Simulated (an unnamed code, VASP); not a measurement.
## Yb2MgSe4: VASP beside the unnamed code

```
Yb Mg Se
1.0
     0.00000    5.77602    5.77602
     5.77602    0.00000    5.77602
     5.77602    5.77602    0.00000
Yb Mg Se
4 2 8
Direct
  0.62500 0.62500 0.62500
  0.12500 0.62500 0.62500
  0.62500 0.62500 0.12500
  0.62500 0.12500 0.62500
  0.00000 0.00000 0.00000
  0.25000 0.25000 0.25000
  0.37700 0.37700 0.37700
  0.38100 0.87300 0.87300
  0.37700 0.37700 0.86900
  0.87300 0.38100 0.87300
  0.86900 0.37700 0.37700
  0.87300 0.87300 0.87300
  0.37700 0.86900 0.37700
  0.87300 0.87300 0.38100
```

Alike in both runs: task single point; functional PBE; k mesh 4 × 4 × 4; occupations fermi-dirac, width 0.0235 eV; no spin polarisation.

|  | VASP | unnamed code |
| --- | --- | --- |
| version | VASP 6.6.1 | unnamed code |
| potentials or method | VASP PAW PBE potentials, release 64 (Yb, Mg, Se) | PAW plane waves |
| plane-wave cutoff (eV) | 600 | 420 |
| valence electrons in the cell | 148 | 244 |

The unnamed code gave:

| Property | Result |
| --- | --- |
| pressure (GPa) | 0.6 |
| rms of the force components (eV/Å) | 0.198 |

Question: Which values does VASP return?

Answer: Pressure (GPa): 0.3; rms of the force components (eV/Å): 0.191.

Atom by atom the forces differ by 0.006 eV/Å (rms over components). VASP's potentials hold 148 valence electrons a cell and the unnamed code's 244, so a difference there can come from the potentials and not from the codes.

Spin-orbit coupling is off throughout.
